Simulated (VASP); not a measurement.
Wanted: the native input for a VASP 6.6.1 run.

```yaml
Task: single point
Functional: PBE
Potentials_or_basis: VASP PAW PBE potentials, release 64 (Sc_sv, Ti_sv, N)
Cutoff: 600 eV
k_mesh: 12 × 12 × 16
Occupations: gaussian, width 0.1 eV
Spin: no spin polarisation
Dipole_correction: no
Further_INCAR_settings: ALGO = Normal; EDIFF = 1e-06; NBANDS = 24
```

The structure of ScTiN2 lies in POSCAR:

```
ScTiN2
1.0
    3.9259632572      0.0000000000      0.0000000000
    0.0000000000      3.9259632572      0.0000000000
    0.0000000000      0.0000000000      3.0425743368
Sc Ti N
1 1 2
Direct
    0.5000000000      0.5000000000      0.5000000000
    0.0000000000      0.0000000000      0.0000000000
    0.5000000000      0.0000000000      0.0000000000
    0.0000000000      0.5000000000      0.0000000000
```

The cell was generated, and may not be a known phase.

The input as run:

INCAR

```
SYSTEM = ScTiN2
PREC = Accurate
ENCUT = 600
EDIFF = 1E-6
ISMEAR = 0
SIGMA = 0.1
LREAL = .FALSE.
LASPH = .TRUE.
NELM = 120
ALGO = Normal
ISIF = 2
LWAVE = .FALSE.
LCHARG = .TRUE.
GGA = PE
LELF = .TRUE.
LVHAR = .TRUE.
NBANDS = 24
GGA_COMPAT = .FALSE.
```

KPOINTS

```
regular mesh
0
G
  12 12 16
  0 0 0
```

Potentials or basis: VASP PAW PBE potentials, release 64 (Sc_sv, Ti_sv, N).

The run is started by

```console
$ cat potpaw_PBE.64/Sc_sv/POTCAR potpaw_PBE.64/Ti_sv/POTCAR potpaw_PBE.64/N/POTCAR > POTCAR
$ mpirun -np 1 vasp_std > vasp.out
```

Results of the run:

| Quantity | Value |
| --- | --- |
| Pressure | 0.3 GPa |
| Band gap on the k mesh | zero (an odd number of electrons rules out a gap without spin polarisation) |

Caveat: an odd number of electrons without spin polarisation forces a metal; a magnetic or distorted state may lie lower.

Wall time 6.1 min on 1 thread of Oxide Virtual Turin-like Processor, on a shared host, peak memory 0.42 GiB.
